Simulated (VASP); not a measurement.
## WS2: single point with PBEsol+D4

System: WS2, a sheet with vacuum.

```
S W
1.0
     3.13054    0.00000    0.00000
    -1.56527    2.71113    0.00000
     0.00000    0.00000   30.08000
S W
2 1
Cartesian
  1.5653 0.9037 6.9996
  1.5653 0.9037 10.1404
  0.0000 1.8074 8.5700
```

* Program: VASP 6.6.1
* Task: single point
* Functional: PBEsol
* Dispersion: D4
* Potentials or basis: VASP PAW PBE potentials, release 64 (S, W_sv)
* Cutoff: 400 eV
* k mesh: 12 × 12 × 1
* Occupations: gaussian, width 0.03 eV
* Spin: no spin polarisation

| Item | Value |
| --- | --- |
| Largest force | 0.019 eV/Å |
| Band gap on the k mesh | 2.00 eV (least direct gap 2.01 eV) |
| Dispersion energy per atom | -0.175 eV |

Forces in eV/Å, atoms in the order of the input:
```
S    0.000  0.000 -0.019
S    0.000  0.000  0.019
W    0.000  0.000  0.000
```

Levels at points of the mesh, in eV from the valence-band top:
```csv
k point,band 9,band 10,band 11,band 12,band 13,band 14,band 15,band 16,band 17,band 18
"(0.00, 0.00, 0.00)",-2.83,-2.25,-1.54,-1.54,-0.19,3.03,3.03,3.19,3.19,5.14
"(0.50, 0.00, 0.00)",-4.56,-3.44,-2.24,-1.15,-0.98,3.08,3.47,4.10,4.89,5.22
```

It took 2.7 min on 1 thread of Intel Xeon 8481C, on a shared host, peak memory 0.27 GiB.

Caveat: the PAW data sets were made with another functional, which shifts forces and pressure a little; spin-orbit coupling is left out, which moves the levels of the heavy elements.
